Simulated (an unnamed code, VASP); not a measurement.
## One calculation of Na, two programs

The input INCAR:

```
  ALGO = Fast
  EDIFF = 1E-6
  ENCUT = 520
  GGA = PS
  ISIF = 2
  ISMEAR = 0
  LASPH = T
  LCHARG = F
  LREAL = F
  LWAVE = F
  NBANDS = 14
  NELM = 60
  PREC = Accurate
  SIGMA = 0.15
```

The input KPOINTS:

```
k-points
0
Gamma
  12 12 10
```

The input POSCAR:

```
Na
1.0
    0.0000000000     -3.6962086161      0.0000000000
   -3.6962086161      0.0000000000      0.0000000000
    0.0000000000      0.0000000000     -5.1808230877
Na
2
Direct
    0.5000000000      0.5000000000      0.5000000000
    0.0000000000      0.0000000000      0.0000000000
```

Input for the unnamed code:

```yaml
crystal:
  lattice:
    - [0.0, -3.6962086161, 0.0]
    - [-3.6962086161, 0.0, 0.0]
    - [0.0, 0.0, -5.1808230877]
  atoms:
    - { symbol: Na, position: [0.5, 0.5, 0.5] }
    - { symbol: Na, position: [0.0, 0.0, 0.0] }
basis:
  ecutwfc: 520.0
kpoints:
  mp_grid: { grid: [12, 12, 10] }
hamiltonian:
  xc: pbesol
scf:
  occupations: { method: gaussian, width: 0.15 }
output:
  forces: true
  stress: true
  eigenvalues: true
```

Change from the starting cell: mode 4 frozen in at +0.000 Å, equal normal strain along x, y and z -0.0083.

Alike in both runs: task single point; functional PBEsol; k mesh 12 × 12 × 10; occupations gaussian, width 0.15 eV; no spin polarisation.

```csv
,VASP,unnamed code
version,VASP 6.6.1,unnamed code
potentials or method,"VASP PAW PBE potentials, release 64 (Na_pv)","scalar-relativistic, plane waves, PAW"
plane-wave cutoff (eV),520,520
valence electrons in the cell,14,18
```

|  | VASP | unnamed code | unnamed code less VASP |
| --- | --- | --- | --- |
| gap on the k mesh at the Fermi level (eV) | none | none | - |
| pressure (GPa) | 0.2 | 0.2 | +0.06 |

VASP's potentials were made for PBE, not for PBEsol. A gap of «none» marks a metal or a gap that the smearing closes. The functional is the same, so the differences come from potentials, cutoffs and numerics. VASP's potentials hold 14 valence electrons a cell and the unnamed code's 18, so a difference there can come from the potentials and not from the codes.

Cost of the runs:

- unnamed code: 8.9 s of wall time on 1 thread of an Arm Neoverse V1, started by `dft run input.yaml --threads 1 --pin off --max-ram 2048MiB --backend cpu --events-out ev --progress --plain --runs-dir out`.

Each time is that of a single run on a shared host, so it is rough. A time includes anything else that the run computed. The unnamed code was a development build.
